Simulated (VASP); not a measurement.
# AlSi12N16 (a cell with a defect) in VASP: a series of runs

AlSi12N16 (a cell with a defect) is run at these levels: PBE; tasks: single point.

Program: VASP 6.6.1. These are calculated values, not measurements. Logs are shortened: lines on timing, memory, paths and dates and some standing lists are left out, and cuts for length are marked.

## (1) The cell of the first run

The cell holds a defect, 29 atoms: a = 7.663 Å, b = 7.663 Å, c = 5.852 Å, α = 90.00°, β = 90.00°, γ = 120.00°.

## (2) Single point, PBE

Contents of INCAR:

```
SYSTEM = AlSi12N16
PREC = Accurate
ENCUT = 520
EDIFF = 1E-6
ISMEAR = -1
SIGMA = 0.01
LREAL = .False.
LASPH = .True.
NELM = 120
ALGO = Normal
ISIF = 2
LWAVE = .False.
LCHARG = .False.
GGA = PE
NBANDS = 86
NELECT = 130.0
GGA_COMPAT = .False.
```

Contents of KPOINTS:

```
Automatic mesh
0
Gamma
  1 1 1
  0.25 0.25 0.25
```

Contents of POSCAR:

```
AlSi12N16
1.0
    7.6633883300      0.0000000000      0.0000000000
   -3.8316941700      6.6366889800      0.0000000000
    0.0000000000      0.0000000000      5.8522780000
Si N Al
12 16 1
Direct
    0.2319131140      0.8265832581      0.3745052781
    0.4100061212      0.2365397873      0.1282891893
    0.8258400858      0.5904216714      0.1273881726
    0.1740069073      0.4065873824      0.3738947466
    0.5934472442      0.7673038492      0.3733431665
    0.7632309389      0.1729368369      0.1268230935
    0.2371297694      0.8259681924      0.8749249438
    0.4093459046      0.2360800702      0.6247534721
    0.8257194753      0.5898328235      0.6240086339
    0.1748395921      0.4129752062      0.8741707075
    0.5897167575      0.7633919587      0.8736143430
    0.7631783701      0.1728387459      0.6234247587
    0.3331955211      0.6674790718      0.3712091257
    0.6664100635      0.3329866755      0.1303615447
    0.9701825425      0.6687889117      0.3759228458
    0.2996668236      0.9727389696      0.1239047427
    0.6696018319      0.6979090046      0.1239040592
    0.3302213912      0.3016623208      0.3764023172
    0.0284106825      0.3288861368      0.1225980721
    0.6989854610      0.0285244646      0.3748253244
    0.3343756991      0.6678212605      0.8707532349
    0.6658561490      0.3324522223      0.6269503944
    0.9713182056      0.6580409317      0.8754303880
    0.2962466595      0.9719090377      0.6265621695
    0.6724630650      0.7005850378      0.6236497993
    0.3393705720      0.3114007612      0.8761716378
    0.0288716648      0.3264826793      0.6254388462
    0.6880383560      0.0272107071      0.8744039501
    0.0029603741      0.0031459965     -0.1219215834
```

Potentials or basis: VASP PAW PBE potentials, release 64 (Si, N, Al).

Run with:

```bash
$ cat potpaw_PBE.64/Si/POTCAR potpaw_PBE.64/N/POTCAR potpaw_PBE.64/Al/POTCAR > POTCAR
$ mpirun -np 1 vasp_std > vasp.out
```

OUTCAR:

```text
SYSTEM = AlSi12N16
   PREC = Accurate
   ENCUT = 520
   EDIFF = 1E-6
   ISMEAR = -1
   LREAL = .False.
   LASPH = .True.
   NELM = 120
   ISIF = 2
   GGA = PE
   NELECT = 130.0

 ion  position               nearest neighbor table
   1  0.232  0.827  0.375-  13 1.74  15 1.75  16 1.76  24 1.76   7 2.92   7 2.93   4 3.02   5 3.02
                             3 3.07   9 3.08   2 3.09   8 3.09
   2  0.410  0.237  0.128-  14 1.72  18 1.74  16 1.76  26 1.76   8 2.91   8 2.95   3 2.98   6 2.98
                             4 3.06  29 3.08   1 3.09   7 3.11  10 3.12
   3  0.826  0.590  0.127-  14 1.72  15 1.74  17 1.76  23 1.76   9 2.91   9 2.95   2 2.98   6 2.99
                             1 3.07   5 3.08  11 3.10  29 3.11   7 3.11
   4  0.174  0.407  0.374-  18 1.74  13 1.75  19 1.76  27 1.76  10 2.92  10 2.93   5 3.01   1 3.02
                             2 3.06   8 3.08   6 3.09  12 3.10
   5  0.593  0.767  0.373-  13 1.74  20 1.74  17 1.75  25 1.76  11 2.92  11 2.93   4 3.01   1 3.02
                             6 3.06  12 3.07   3 3.08   9 3.10
   6  0.763  0.173  0.127-  14 1.72  20 1.74  28 1.77  19 1.77  12 2.91  12 2.95   2 2.98   3 2.99
                             5 3.06   4 3.09  29 3.09  11 3.10  10 3.12
   7  0.237  0.826  0.875-  21 1.71  24 1.75  16 1.75  23 1.78  29 2.74   1 2.92   1 2.93  10 2.96
                            11 2.97   8 3.10   9 3.11   2 3.11   3 3.11
   8  0.409  0.236  0.625-  22 1.72  18 1.74  24 1.76  26 1.76   2 2.91   2 2.95   9 2.98  12 2.98
                             4 3.08  29 3.09   1 3.09   7 3.10  10 3.10
   9  0.826  0.590  0.624-  22 1.72  15 1.74  25 1.76  23 1.76   3 2.91   3 2.95   8 2.98  12 2.98
[... 11 lines left out ...]
  17  0.670  0.698  0.124-   5 1.75  11 1.75   3 1.76
  18  0.330  0.302  0.376-   2 1.74   8 1.74   4 1.74
  19  0.028  0.329  0.123-  10 1.75   4 1.76   6 1.77
  20  0.699  0.029  0.375-   6 1.74  12 1.74   5 1.74
  21  0.334  0.668  0.871-  10 1.71   7 1.71  11 1.71
  22  0.666  0.332  0.627-   8 1.72  12 1.72   9 1.72
  23  0.971  0.658  0.875-   9 1.76   3 1.76   7 1.78  29 2.53
  24  0.296  0.972  0.627-   7 1.75   8 1.76   1 1.76
  25  0.672  0.701  0.624-  11 1.75   5 1.76   9 1.76
  26  0.339  0.311  0.876-   8 1.76   2 1.76  10 1.78  29 2.48
  27  0.029  0.326  0.625-  10 1.75   4 1.76  12 1.77
  28  0.688  0.027  0.874-  12 1.76   6 1.77  11 1.77  29 2.51
  29  0.003  0.003  0.878-  26 2.48  28 2.51  23 2.53  10 2.73   7 2.74  11 2.75   2 3.08   8 3.09
                             6 3.09  12 3.11   3 3.11   9 3.13

  LATTYP: Found a hexagonal cell.
 ALAT       =     7.6633883300
 C/A-ratio  =     0.7636671597

  Lattice vectors:

 A1 = (   7.6633883300,   0.0000000000,   0.0000000000)
 A2 = (  -3.8316941700,   6.6366889800,   0.0000000000)
 A3 = (   0.0000000000,   0.0000000000,   5.8522780000)

Analysis of symmetry for initial positions (statically):
=====================================================================
 Subroutine PRICEL returns:
[... 170 lines left out ...]
   NUPDOWN=      -1.0000    fix difference up-down
   EMIN   =  10.00;   EMAX   =-10.00  energy-range for DOS
   EFERMI =   0.00;   METHOD = LEGACY
   ISMEAR =    -1;   SIGMA  =   0.01  broadening in eV -4-tet -1-fermi 0-gaus
   EFERMI_NEDOS =   21; number of points for ismear=-14 and -15
   IALGO  =     38    algorithm
   IMIX   =      4    mixing-type and parameters
     AMIX     =   0.40;   BMIX     =  1.00
     AMIX_MAG =   1.60;   BMIX_MAG =  1.00
  volume/ion in A,a.u.               =      10.26        69.26
  Fermi-wavevector in a.u.,A,eV,Ry     =   1.242101  2.347230 20.991267  1.542815
  Thomas-Fermi vector in A             =   2.376470
   LORBIT       =      0    0 simple, 1 ext, 2 COOP (PROOUT), +10 PAW based schemes
   GGA     = PE    functional components
   LHFCALC =     F    Hartree Fock is set to
   AEXX    =    0.0000 exact exchange contribution
   IVDW    =     0    specifies the selected vdW correction
   LEPSILON=     F    determine dielectric tensor
   LRPA    =     F    only Hartree local field effects (RPA)
 non-spin polarized calculation
  energy-cutoff  :      520.00
  volume of cell :      297.64
 maximum number of plane-waves:      8005
 NGX is ok and might be reduce to    60
   NGX = 29   NGY = 29   NGZ = 21

 number of electron     129.9999993 magnetization

 Free energy of the ion-electron system (eV)
  ---------------------------------------------------
  ext. energy  EPLUGINS =         0.00000000
  ---------------------------------------------------
  free energy    TOTEN  =      -238.00917139 eV

  energy without entropy =     -238.00917139  energy(sigma->0) =     -238.00917139

 E-fermi :   9.1326     XC(G=0): -11.0078

 val. band max:        8.8522389524   @ k =  -0.2500   0.5000   0.2500
 cond. band min:      11.1874075977   @ k =  -0.2500  -0.2500   0.2500
 fundamental gap:      2.3351686452
 Fermi energy:         9.1325873553

 k-point     1 :       0.2500    0.2500    0.2500
  band No.  band energies     occupation
      1     -10.3884      2.00000
      2      -9.9258      2.00000
      3      -9.8307      2.00000
      4      -9.1411      2.00000
      5      -8.8246      2.00000
      6      -8.7698      2.00000
[... 469 lines left out ...]
     76      13.1804      0.00000
     77      13.3268      0.00000
 [bands above 77 left out]

------------------------ aborting loop because EDIFF is reached ----------------------------------------

  FORCE on cell =-STRESS in cart. coord.  units (eV):
  Direction    XX          YY          ZZ          XY          YZ          ZX
  --------------------------------------------------------------------------------------
  -------------------------------------------------------------------------------------
  Total       -0.3493672      0.1994276    -11.9932907     -0.2989258     -0.2601959     -0.1988131
  in kB       -1.8805960      1.0734917    -64.5582423     -1.6090765     -1.4005991     -1.0701838
  external PRESSURE =     -21.7884489 kB  Pullay stress =       0.0000000 kB

 VOLUME and BASIS-vectors are now :
 -----------------------------------------------------------------------------
  energy-cutoff  :      520.00
  volume of cell :      297.64
      direct lattice vectors                 reciprocal lattice vectors
     7.663388330  0.000000000  0.000000000     0.130490582  0.075338772  0.000000000
    -3.831694170  6.636688980  0.000000000     0.000000000  0.150677545  0.000000000
     0.000000000  0.000000000  5.852278000     0.000000000  0.000000000  0.170873632

 POSITION                                       TOTAL-FORCE (eV/Angst)
 -----------------------------------------------------------------------------------
     -1.38997      5.48578      2.19171        -0.090998     -0.049781      0.073971
      2.23569      1.56984      0.75078        -0.034143      0.072855     -0.003177
      4.06642      3.91845      0.74551         0.080652     -0.081807     -0.030713
     -0.22444      2.69839      2.18814        -0.053247     -0.001788      0.037517
      1.60774      5.09236      2.18491        -0.030102     -0.036440      0.093877
      5.18629      1.14773      0.74220         0.069563      0.124043     -0.072676
[... 21 lines left out ...]
      5.16844      0.18059      5.11726        -0.088787      0.170497      0.104759
      0.01063      0.02088      5.13876        -0.006184     -0.013682     -0.001345
 -----------------------------------------------------------------------------------
    total drift:                               -0.000082      0.000181     -0.000001

  FREE ENERGIE OF THE ION-ELECTRON SYSTEM (eV)
  ---------------------------------------------------
  free  energy   TOTEN  =      -238.0091713925 eV

  energy  without entropy=     -238.0091713925  energy(sigma->0) =     -238.00917139
```

Run time: 7.7 min. Hardware: 1 thread of Intel Xeon 8259CL, shared host; peak memory 0.48 GiB.

Results:

- Free energy: -238.0092 eV
- Largest force: 0.219 eV/Å

Forces on the atoms (eV/Å):
```
Si  -0.091 -0.050  0.074
Si  -0.034  0.073 -0.003
Si   0.081 -0.082 -0.031
Si  -0.053 -0.002  0.038
Si  -0.030 -0.036  0.094
Si   0.070  0.124 -0.073
Si  -0.086 -0.105  0.005
Si  -0.039  0.021 -0.060
Si   0.029  0.008  0.013
Si  -0.004 -0.012 -0.024
Si   0.039 -0.125 -0.031
Si   0.160  0.121 -0.015
N   -0.018 -0.049  0.103
N    0.034  0.010 -0.090
N    0.089  0.074 -0.100
N   -0.020 -0.145  0.049
N    0.064  0.075 -0.112
N    0.038 -0.001 -0.082
N   -0.020 -0.126  0.114
N   -0.040  0.048 -0.016
N   -0.028 -0.009  0.084
N    0.054  0.031 -0.095
N    0.063  0.076  0.049
N    0.107 -0.038 -0.126
N   -0.035 -0.020  0.152
N   -0.077  0.039  0.016
N   -0.155 -0.057 -0.036
N   -0.089  0.170  0.105
Al  -0.006 -0.014 -0.001
```

Levels at points of the mesh, in eV from the Fermi level:
| k point | band 63 | band 64 | band 65 | band 66 | band 67 | band 68 |
| --- | --- | --- | --- | --- | --- | --- |
| (0.25, 0.25, 0.25) | -2.72 | -2.52 | -0.29 | 2.09 | 2.77 | 2.80 |

Caveat: the cell carries a net charge on a neutralising background, which shifts energy and pressure; the cell is charged against a uniform background, so pressure and absolute levels hang on convention.

## (3) Single point, PBE

Contents of INCAR:

```
PREC     = Accurate       # precision mode
ENCUT    = 520            # plane-wave cutoff, eV
EDIFF    = 1E-6           # SCF threshold, eV
ISMEAR   = -1             # smearing method
SIGMA    = 0.01           # smearing width, eV
LREAL    = F              # projectors in reciprocal space
LASPH    = T              # aspherical terms in the spheres
NELM     = 120            # most SCF steps
ALGO     = Normal         # electronic algorithm
ISIF     = 2              # what is computed and relaxed
LWAVE    = F              # write WAVECAR
LCHARG   = F              # write CHGCAR
GGA      = PE             # functional
NELECT   = 130.0        
NBANDS   = 86             # bands
GGA_COMPAT= F
```

KPOINTS is that of step 2.

Contents of POSCAR:

```
AlSi12N16
1.0
    7.6633883300      0.0000000000      0.0000000000
   -3.8316941700      6.6366889800      0.0000000000
    0.0000000000      0.0000000000      5.8522780000
Si N Al
12 16 1
Direct
    0.2360038951      0.8272255965      0.3734491082
    0.4056663556      0.2322389982      0.1268664954
    0.8255590556      0.5932333144      0.1263432803
    0.1739668887      0.4100924434      0.3725359595
    0.5898576076      0.7637326407      0.3721933579
    0.7674179338      0.1734492913      0.1257341158
    0.2362863613      0.8273729591      0.8767712334
    0.4119643212      0.2382305401      0.6264476841
    0.8252855671      0.5898275498      0.6259029390
    0.1740803883      0.4109413607      0.8766107830
    0.5903547852      0.7639996413      0.8751149552
    0.7618430952      0.1741142313      0.6251261475
    0.3331407580      0.6673238739      0.3698286377
    0.6658892160      0.3323643773      0.1289504702
    0.9713082923      0.6703425478      0.3772664251
    0.3005402566      0.9714347048      0.1253517007
    0.6692065480      0.6982270849      0.1237325021
    0.3285613188      0.3006683010      0.3764961268
    0.0293219053      0.3312248030      0.1242714375
    0.6998925557      0.0274918714      0.3763414862
    0.3336999296      0.6679056399      0.8732686656
    0.6668322239      0.3339181641      0.6294530096
    0.9708958783      0.6725983413      0.8751257203
    0.3118498652      0.9737409753      0.6258385196
    0.6565401107      0.6856034709      0.6239464359
    0.3259446371      0.2982963351      0.8763088493
    0.0285229327      0.3391641535      0.6248828234
    0.7030688864      0.0282631898      0.8735393295
    0.0012000791      0.0028960224     -0.3728548097
```

Potentials or basis: VASP PAW PBE potentials, release 64 (Si, N, Al).

Run with:

```bash
$ cat potpaw_PBE.64/Si/POTCAR potpaw_PBE.64/N/POTCAR potpaw_PBE.64/Al/POTCAR > POTCAR
$ mpirun -np 1 vasp_std > vasp.out
```

Run time: 7.7 min. Hardware: 1 thread of Intel Xeon 8259CL, shared host; peak memory 0.48 GiB.

It converged, with:

```yaml
Free_energy: -238.0090 eV
Largest_force: 0.232 eV/Å
```

Forces in eV/Å, atoms in the order of the input:
```
Si  -0.056 -0.118  0.075
Si   0.028  0.041 -0.094
Si   0.055 -0.002 -0.038
Si  -0.083  0.060  0.042
Si   0.014 -0.075 -0.011
Si   0.095  0.052 -0.079
Si  -0.153 -0.116  0.014
Si  -0.059  0.120  0.037
Si   0.020 -0.025  0.025
Si  -0.020 -0.039 -0.024
Si   0.019 -0.024  0.073
Si   0.112  0.113  0.001
N   -0.029 -0.001  0.091
N    0.018  0.048 -0.099
N    0.008  0.136 -0.109
N    0.039 -0.055  0.018
N   -0.037  0.006  0.082
N   -0.055 -0.060  0.109
N   -0.096 -0.076  0.104
N    0.020  0.138 -0.046
N   -0.046 -0.024  0.094
N    0.016  0.006 -0.088
N    0.144  0.071  0.030
N    0.088 -0.185 -0.107
N    0.109 -0.013 -0.007
N    0.038  0.037 -0.154
N   -0.075 -0.052 -0.059
N   -0.106  0.033  0.124
Al  -0.007  0.005 -0.002
```

Levels at points of the mesh, in eV from the Fermi level:
```csv
k point,band 61,band 62,band 63,band 64,band 65,band 66,band 67,band 68,band 69,band 70
"(0.25, 0.25, 0.25)",-3.10,-2.88,-2.72,-2.52,-0.28,2.09,2.75,2.82,2.98,3.22
```

Caveat: the cell carries a net charge on a neutralising background, which shifts energy and pressure; the cell is charged against a uniform background, so pressure and absolute levels hang on convention.
